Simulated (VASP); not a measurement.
# MgZn3O4 (P-43m) in VASP: a series of runs

MgZn3O4 is run at these levels: PBE, r2SCAN; tasks: single point, relaxation of cell and atoms.

Everything below comes from runs of VASP 6.6.1. Logs are shortened: lines on timing, memory, paths and dates and some standing lists are left out, and cuts for length are marked.

## 1. The cell of the first run

The structure is cubic, space group P-43m (No. 215). The conventional cell has a = 4.598 Å, b = 4.598 Å, c = 4.598 Å, α = 90.00°, β = 90.00°, γ = 90.00°. Mg (site symmetry -43m) has 4 O at 1.99 Å within 2.6 Å. Within 2.6 Å of Zn (site symmetry -42m) lie 4 O at 1.99 Å. O (site symmetry 3m) has 1 Mg at 1.99 Å and 3 Zn at 1.99 Å within 2.6 Å.

## 2. Single point, PBE

File INCAR:

```
ALGO = Normal
EDIFF = 1E-6
ENCUT = 520
GGA = PE
ISIF = 2
ISMEAR = 0
LASPH = T
LCHARG = F
LREAL = F
LWAVE = F
NBANDS = 41
NELM = 100
PREC = Accurate
SIGMA = 0.1
```

File KPOINTS:

```
k-points
0
Gamma
  4 4 4
```

File POSCAR:

```
MgZn3O4
1.0
    4.5982569100      0.0000000000      0.0000000000
    0.0000000000      4.5982569100      0.0000000000
    0.0000000000      0.0000000000      4.5982569100
Mg Zn O
1 3 4
Direct
    0.0000000000      0.0000000000      0.0000000000
    0.5000000000      0.0000000000      0.5000000000
    0.5000000000      0.5000000000      0.0000000000
    0.0000000000      0.5000000000      0.5000000000
    0.2500000000      0.7500000000      0.7500000000
    0.2500000000      0.2500000000      0.2500000000
    0.7500000000      0.7500000000      0.2500000000
    0.7500000000      0.2500000000      0.7500000000
```

Potentials or basis: VASP PAW PBE potentials, release 64 (Mg, Zn, O).

The run is started by

```
$ cat potpaw_PBE.64/Mg/POTCAR potpaw_PBE.64/Zn/POTCAR potpaw_PBE.64/O/POTCAR > POTCAR
$ mpirun -np 1 vasp_std > vasp.out
```

OUTCAR:

```text
EDIFF = 1E-6
   ENCUT = 520
   GGA = PE
   ISIF = 2
   ISMEAR = 0
   LASPH = T
   LREAL = F
   NELM = 100
   PREC = Accurate

 ion  position               nearest neighbor table
   1  0.000  0.000  0.000-   5 1.99   6 1.99   7 1.99   8 1.99   3 3.25   4 3.25   2 3.25   2 3.25
                             4 3.25   3 3.25   4 3.25   4 3.25   2 3.25   3 3.25   2 3.25   3 3.25
   2  0.500  0.000  0.500-   5 1.99   6 1.99   7 1.99   8 1.99   1 3.25   1 3.25   1 3.25   1 3.25

   3  0.500  0.500  0.000-   5 1.99   6 1.99   7 1.99   8 1.99   1 3.25   1 3.25   1 3.25   1 3.25

   4  0.000  0.500  0.500-   5 1.99   6 1.99   7 1.99   8 1.99   1 3.25   1 3.25   1 3.25   1 3.25

   5  0.250  0.750  0.750-   1 1.99   2 1.99   3 1.99   4 1.99
   6  0.250  0.250  0.250-   1 1.99   2 1.99   3 1.99   4 1.99
   7  0.750  0.750  0.250-   1 1.99   2 1.99   3 1.99   4 1.99
   8  0.750  0.250  0.750-   1 1.99   2 1.99   3 1.99   4 1.99

  LATTYP: Found a simple cubic cell.
 ALAT       =     4.5982569100

  Lattice vectors:

 A1 = (   4.5982569100,   0.0000000000,   0.0000000000)
 A2 = (   0.0000000000,   4.5982569100,   0.0000000000)
 A3 = (   0.0000000000,   0.0000000000,   4.5982569100)

Analysis of symmetry for initial positions (statically):
=====================================================================
 Subroutine PRICEL returns:
 Original cell was already a primitive cell.

 Routine SETGRP: Setting up the symmetry group for a
 simple cubic supercell.

 Subroutine GETGRP returns: Found 24 space group operations
 (whereof 24 operations were pure point group operations)
 out of a pool of 48 trial point group operations.

The static configuration has the point symmetry T_d .

Analysis of symmetry for dynamics (positions and initial velocities):
=====================================================================
 Subroutine PRICEL returns:
 Original cell was already a primitive cell.

 Routine SETGRP: Setting up the symmetry group for a
 simple cubic supercell.

 Subroutine GETGRP returns: Found 24 space group operations
 (whereof 24 operations were pure point group operations)
 out of a pool of 48 trial point group operations.

The dynamic configuration has the point symmetry T_d .

 Subroutine INISYM returns: Found 24 space group operations
 (whereof 24 operations are pure point group operations),
 and found     1 'primitive' translations

----------------------------------------------------------------------------------------

                                     Primitive cell

  volume of cell :      97.2254

  direct lattice vectors                    reciprocal lattice vectors
     4.598256910  0.000000000  0.000000000     0.217473712  0.000000000  0.000000000
     0.000000000  4.598256910  0.000000000     0.000000000  0.217473712  0.000000000
     0.000000000  0.000000000  4.598256910     0.000000000  0.000000000  0.217473712

  length of vectors
     4.598256910  4.598256910  4.598256910     0.217473712  0.217473712  0.217473712

  position of ions in fractional coordinates (direct lattice)
     0.000000000  0.000000000  0.000000000
     0.500000000  0.000000000  0.500000000
     0.500000000  0.500000000  0.000000000
     0.000000000  0.500000000  0.500000000
     0.250000000  0.750000000  0.750000000
     0.250000000  0.250000000  0.250000000
     0.750000000  0.750000000  0.250000000
     0.750000000  0.250000000  0.750000000

  ion indices of the primitive-cell ions
   primitive index   ion index
                 1           1
                 2           2
                 3           3
                 4           4
                 5           5
                 6           6
                 7           7
                 8           8

----------------------------------------------------------------------------------------

 KPOINTS: k-points

Automatic generation of k-mesh.
 Grid dimensions read from file:
 generate k-points for:    4    4    4

 Generating k-lattice:

  Cartesian coordinates                     Fractional coordinates (reciprocal lattice)
     0.054368428  0.000000000  0.000000000     0.250000000  0.000000000  0.000000000
     0.000000000  0.054368428  0.000000000     0.000000000  0.250000000  0.000000000
     0.000000000  0.000000000  0.054368428     0.000000000  0.000000000  0.250000000

  Length of vectors
     0.054368428  0.054368428  0.054368428

  Shift w.r.t. Gamma in fractional coordinates (k-lattice)
     0.000000000  0.000000000  0.000000000

 Subroutine IBZKPT returns following result:
 ===========================================

 Found     10 irreducible k-points:

 Following reciprocal coordinates:
            Coordinates               Weight
  0.000000  0.000000  0.000000      1.000000
  0.250000  0.000000  0.000000      6.000000
  0.500000  0.000000  0.000000      3.000000
  0.250000  0.250000  0.000000     12.000000
  0.500000  0.250000  0.000000     12.000000
  0.500000  0.500000  0.000000      3.000000
  0.250000  0.250000  0.250000      8.000000
  0.500000  0.250000  0.250000     12.000000
  0.500000  0.500000  0.250000      6.000000
  0.500000  0.500000  0.500000      1.000000
   k-points           NKPTS =     10   k-points in BZ     NKDIM =     10   number of bands    NBANDS=     41
   number of dos      NEDOS =    301   number of ions     NIONS =      8
   total plane-waves  NPLWV =  46656
   dimension x,y,z NGX =    36 NGY =   36 NGZ =   36
   dimension x,y,z NGXF=    72 NGYF=   72 NGZF=   72
   ions per type =               1   3   4
   NGX,Y,Z   is equivalent  to a cutoff of  13.02, 13.02, 13.02 a.u.
   NGXF,Y,Z  is equivalent  to a cutoff of  26.03, 26.03, 26.03 a.u.
 SYSTEM =  unknown system
   PREC   = accura    normal or accurate (medium, high low for compatibility)
   ISTART =      0    job   : 0-new  1-cont  2-samecut
   ICHARG =      2    charge: 1-file 2-atom 10-const
   ISPIN  =      1    spin polarized calculation?
   LNONCOLLINEAR =      F non collinear calculations
   LSORBIT =      F    spin-orbit coupling
   LASPH  =      T    aspherical Exc in radial PAW
   ENCUT  =  520.0 eV  38.22 Ry    6.18 a.u.   8.55  8.55  8.55*2*pi/ulx,y,z
   NELM   =    100;   NELMIN=  2; NELMDL= -5     # of ELM steps
   EDIFF  = 0.1E-05   stopping-criterion for ELM
   LREAL  =      F    real-space projection
   EDIFFG = 0.1E-04   stopping-criterion for IOM
   NSW    =      0    number of steps for IOM
   IBRION =     -1    ionic relax: 0-MD 1-quasi-New 2-CG
   NFREE  =      0    steps in history (QN), initial steepest desc. (CG)
   ISIF   =      2    stress and relaxation
   ISYM   =      2    0-nonsym 1-usesym 2-fastsym
   POTIM  = 0.5000    time-step for ionic-motion
   TEBEG  =    0.0;   TEEND  =   0.0 temperature during run
   PSTRESS=    0.0 pullay stress
   NELECT =      62.0000    total number of electrons
   NUPDOWN=      -1.0000    fix difference up-down
   EMIN   =  10.00;   EMAX   =-10.00  energy-range for DOS
   EFERMI =   0.00;   METHOD = LEGACY
   ISMEAR =     0;   SIGMA  =   0.10  broadening in eV -4-tet -1-fermi 0-gaus
   EFERMI_NEDOS =   21; number of points for ismear=-14 and -15
   IALGO  =     38    algorithm
   IMIX   =      4    mixing-type and parameters
     AMIX     =   0.40;   BMIX     =  1.00
     AMIX_MAG =   1.60;   BMIX_MAG =  1.00
  volume/ion in A,a.u.               =      12.15        82.01
  Fermi-wavevector in a.u.,A,eV,Ry     =   1.409112  2.662835 27.015680  1.985596
  Thomas-Fermi vector in A             =   2.531201
   LORBIT       =      0    0 simple, 1 ext, 2 COOP (PROOUT), +10 PAW based schemes
   GGA     = PE    functional components
   LHFCALC =     F    Hartree Fock is set to
   AEXX    =    0.0000 exact exchange contribution
   IVDW    =     0    specifies the selected vdW correction
   LEPSILON=     F    determine dielectric tensor
   LRPA    =     F    only Hartree local field effects (RPA)
 non-spin polarized calculation
 Gauss-broadening in eV      SIGMA  =   0.10
  energy-cutoff  :      520.00
  volume of cell :       97.23
 maximum number of plane-waves:      2657
 NGX is ok and might be reduce to    36
   NGX = 17   NGY = 17   NGZ = 17

 number of electron      61.9999995 magnetization

 Free energy of the ion-electron system (eV)
  ---------------------------------------------------
  ext. energy  EPLUGINS =         0.00000000
  ---------------------------------------------------
  free energy    TOTEN  =       -38.50688831 eV

  energy without entropy =      -38.50688831  energy(sigma->0) =      -38.50688831

 E-fermi :   1.5023     XC(G=0): -10.5089

 val. band max:        1.0060384143   @ k =   0.0000   0.0000   0.0000
 cond. band min:       2.2834218833   @ k =   0.0000   0.0000   0.0000
 fundamental gap:      1.2773834689
 Fermi energy:         1.5022902200

 k-point     1 :       0.0000    0.0000    0.0000
  band No.  band energies     occupation
      1     -16.4644      2.00000
      2     -15.6079      2.00000
      3     -15.6079      2.00000
      4     -15.6079      2.00000
      5      -4.5360      2.00000
      6      -4.5360      2.00000
[... 33 lines left out ...]
     40      12.5381      0.00000
     41      12.8757      0.00000

 k-point     2 :       0.2500    0.0000    0.0000
  band No.  band energies     occupation
      1     -16.3437      2.00000
      2     -15.7373      2.00000
      3     -15.6061      2.00000
      4     -15.6061      2.00000
      5      -4.5649      2.00000
      6      -4.3947      2.00000
[... 33 lines left out ...]
     40      12.3475      0.00000
     41      12.6630      0.00000

 k-point     3 :       0.5000    0.0000    0.0000
  band No.  band energies     occupation
      1     -16.0619      2.00000
      2     -16.0272      2.00000
      3     -15.6038      2.00000
      4     -15.6038      2.00000
      5      -4.5237      2.00000
      6      -4.4992      2.00000
[... 259 lines left out ...]
      2     -15.8195      2.00000
      3     -15.8191      2.00000
      4     -15.7887      2.00000
      5      -4.1714      2.00000
      6      -4.1714      2.00000
[... 33 lines left out ...]
     40      12.5895      0.00000
     41      13.0270      0.00000

 k-point    10 :       0.5000    0.5000    0.5000
  band No.  band energies     occupation
      1     -15.8118      2.00000
      2     -15.8118      2.00000
      3     -15.8118      2.00000
      4     -15.7832      2.00000
      5      -4.1257      2.00000
      6      -4.1257      2.00000
[... 33 lines left out ...]
     40      13.7090      0.00000
     41      13.7090      0.00000

------------------------ aborting loop because EDIFF is reached ----------------------------------------

  FORCE on cell =-STRESS in cart. coord.  units (eV):
  Direction    XX          YY          ZZ          XY          YZ          ZX
  --------------------------------------------------------------------------------------
  -------------------------------------------------------------------------------------
  Total        1.1696758      1.1696758      1.1696758     -0.0000000     -0.0000000     -0.0000000
  in kB       19.2750885     19.2750885     19.2750885     -0.0000000     -0.0000000     -0.0000000
  external PRESSURE =      19.2750885 kB  Pullay stress =       0.0000000 kB

 VOLUME and BASIS-vectors are now :
 -----------------------------------------------------------------------------
  energy-cutoff  :      520.00
  volume of cell :       97.23
      direct lattice vectors                 reciprocal lattice vectors
     4.598256910  0.000000000  0.000000000     0.217473712  0.000000000  0.000000000
     0.000000000  4.598256910  0.000000000     0.000000000  0.217473712  0.000000000
     0.000000000  0.000000000  4.598256910     0.000000000  0.000000000  0.217473712

 POSITION                                       TOTAL-FORCE (eV/Angst)
 -----------------------------------------------------------------------------------
      0.00000      0.00000      0.00000        -0.000000     -0.000000      0.000000
      2.29913      0.00000      2.29913        -0.000000      0.000000      0.000000
      2.29913      2.29913      0.00000        -0.000000      0.000000      0.000000
      0.00000      2.29913      2.29913        -0.000000      0.000000      0.000000
      1.14956      3.44869      3.44869        -0.161792      0.161792      0.161792
      1.14956      1.14956      1.14956        -0.161792     -0.161792     -0.161792
      3.44869      3.44869      1.14956         0.161792      0.161792     -0.161792
      3.44869      1.14956      3.44869         0.161792     -0.161792      0.161792
 -----------------------------------------------------------------------------------
    total drift:                               -0.000000      0.000000      0.000000

  FREE ENERGIE OF THE ION-ELECTRON SYSTEM (eV)
  ---------------------------------------------------
  free  energy   TOTEN  =       -38.5068883053 eV

  energy  without entropy=      -38.5068883053  energy(sigma->0) =      -38.50688831
```

Run time: 49 s. Hardware: 1 thread of Intel Xeon 8259CL, shared host; peak memory 0.21 GiB.

Results:

```
Free energy            : -38.5069 eV
Pressure               : 1.9 GPa
Band gap on the k mesh : 1.28 eV
```

(Part 1 of 2 ends here.)
